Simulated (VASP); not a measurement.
Write the native input for VASP 6.6.1 that does the following.

* Task: single point
* Functional: PBE
* Potentials or basis: VASP PAW PBE potentials, release 64 (Mo_sv, I, S)
* Cutoff: 520 eV
* k mesh: 2 × 2 × 2
* Occupations: fermi-dirac, width 0.05 eV
* Spin: no spin polarisation
* Dipole correction: no
* Further INCAR settings: LREAL = Auto; ALGO = Normal; EDIFF = 1e-06; NBANDS = 80

The structure of MoS2I lies in POSCAR:

```
MoS2I
1.0
    4.4071400000      6.3476140000     -0.0774550000
   -3.8207320000      6.3990920000      0.0998760000
   -0.0409100000      0.2912820000      7.3290790000
Mo I S
4 4 8
Direct
    0.5007279318      0.2312269787      0.5081833415
    0.5120421056      0.7748942149      0.4721369338
    0.9300055461      0.8371940224      0.5033891693
    0.0747881370      0.1728372563      0.5137607906
    0.0413003432      0.7082104474      0.0494762973
    0.9451091649      0.2985420589      0.0061649279
    0.5511298072      0.2218748672      1.0006798651
    0.4293102137      0.7798412750      0.9935883889
    0.1061424886      0.4352844040      0.7441397209
    0.9005779195      0.5492054305      0.2513128623
    0.6510072747      0.9361187521      0.7676687578
    0.3164511175      0.1157353936      0.2068065487
    0.1134651474      0.8809772652      0.7748658403
    0.8929303087      0.0848317826      0.2241597147
    0.6823832693      0.4025617419      0.7396742128
    0.3335201829      0.6100615215      0.2630056657
```

These files were run (other wordings do the same):

INCAR

```
PREC = Accurate
ENCUT = 520
EDIFF = 1E-6
ISMEAR = -1
SIGMA = 0.05
LREAL = Auto
LASPH = T
NELM = 100
ALGO = Normal
ISIF = 2
LWAVE = F
LCHARG = F
GGA = PE
NBANDS = 80
```

KPOINTS

```
regular mesh
0
Gamma
  2 2 2
```

Potentials or basis: VASP PAW PBE potentials, release 64 (Mo_sv, I, S).

Run with:

```sh
$ cat potpaw_PBE.64/Mo_sv/POTCAR potpaw_PBE.64/I/POTCAR potpaw_PBE.64/S/POTCAR > POTCAR
$ mpirun -np 1 vasp_std > vasp.out
```

Results of the run:

```
Pressure               : -4.4 GPa
Largest force          : 5.747 eV/Å
Band gap on the k mesh : zero (band 66 reaches 6.23 eV, above the bottom of band 67 at 6.12 eV)
```

Caveat: the k points lie up to 0.46 Å⁻¹ apart; spin-orbit coupling is left out, which moves the levels of the heavy elements; forces of over 1 eV/Å act on the atoms, so gaps and moduli don't describe the material at rest.

Run time: 6.3 min on 1 thread of AMD EPYC 9R14 (Zen 4), with other jobs on the host, peak memory 0.48 GiB.
